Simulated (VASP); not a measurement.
Runs of VASP 6.6.1 on CoSn. The structure is that of space group P6/mmm (No. 191), or close to it. The cells are those of the table. 

| cell | further INCAR settings | gap on the mesh (eV) | pressure (GPa) |
| --- | --- | --- | --- |
| a = 5.297, b = 5.297, c = 4.188 Å, angles 90.0, 90.0, 120.0°, 6 atoms | ALGO = Fast; EDIFF = 1e-06; NBANDS = 44 | none | (a) |
| a = 5.297, b = 5.297, c = 4.146 Å, angles 90.0, 90.0, 120.0°, 6 atoms | ALGO = Fast; EDIFF = 1e-07; NBANDS = 44 | none | 2.7 |
| a = 5.297, b = 5.297, c = 4.294 Å, angles 90.0, 90.0, 120.0°, 6 atoms | ALGO = Fast; EDIFF = 1e-06; NBANDS = 44 | none | -1.8 |
| a = 5.297, b = 5.297, c = 4.251 Å, angles 90.0, 90.0, 120.0°, 6 atoms | ALGO = Fast; EDIFF = 1e-06; NBANDS = 44 | none | -0.7 |

Alike in all rows: task single point; level PBE; potentials or basis VASP PAW PBE potentials, release 64 (Co, Sn_d); no spin polarisation; k mesh 12 × 12 × 12; cutoff (eV) 520; smearing gaussian 0.15 eV.

Task: Fill in the values left out.

Result: (a) 1.3.

Caveats: spin-orbit coupling is left out, which moves the levels of the heavy elements; the run has no spin polarisation.

A k mesh can miss the band edges, and the runs leave out spin-orbit coupling on Sn.

A gap of «none» marks levels without a gap at the run's occupations.

Cost: 4 timed runs behind this (PBE single point; inputs of 6 atoms) took 6.2 to 9.5 min of wall time each, on one MPI rank of AMD EPYC 7R13 (Zen 3) or Intel Xeon 6975P-C (Granite Rapids). Launch command: `mpirun -np 1 vasp_std > vasp.out`. The hosts were shared, so the times are rough.
